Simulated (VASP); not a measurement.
**Mg4H: single point with PBEsol**

System: Mg4H, a slab with vacuum.

```
CELL_PARAMETERS angstrom
3.18820 0.00000 0.00000
0.00000 5.10847 0.00000
0.00000 0.00000 19.13584
ATOMIC_POSITIONS crystal
Mg 0.00000 0.75000 0.20903
Mg 0.50000 0.25000 0.25713
Mg 0.50000 0.75000 0.35761
Mg 0.00000 0.25000 0.39903
H 0.37500 0.75000 0.44960
```

```yaml
Program: VASP 6.6.1
Task: single point
Functional: PBEsol
Potentials_or_basis: VASP PAW PBE potentials, release 64 (Mg, H)
Cutoff: 520 eV
k_mesh: 8 × 5 × 1
Occupations: gaussian, width 0.1 eV
Spin: no spin polarisation
Dipole_correction: yes
Further_INCAR_settings: ALGO = Normal; EDIFF = 1e-06; NBANDS = 12
```

```
Largest force          : 0.340 eV/Å
Band gap on the k mesh : zero (an odd number of electrons rules out a gap without spin polarisation)
```

Forces on the atoms (eV/Å):
```
Mg   0.006  0.000  0.203
Mg   0.068  0.000 -0.031
Mg   0.086  0.000 -0.329
Mg   0.163  0.000  0.138
H   -0.323  0.000  0.020
```

Levels at points of the mesh, in eV from the Fermi level:
| k point | band 3 | band 4 | band 5 | band 6 | band 7 | band 8 |
| --- | --- | --- | --- | --- | --- | --- |
| (0.00, 0.00, 0.00) | -2.08 | -0.80 | -0.34 | 0.83 | 1.18 | 1.72 |
| (0.50, 0.00, 0.00) | -1.67 | -0.25 | 0.64 | 2.46 | 2.50 | 2.74 |

Run time: 100 s on 1 thread of Intel Xeon 8481C (shared host), peak memory 0.35 GiB.

Caveat: the PAW data sets were made with another functional, which shifts forces and pressure a little.
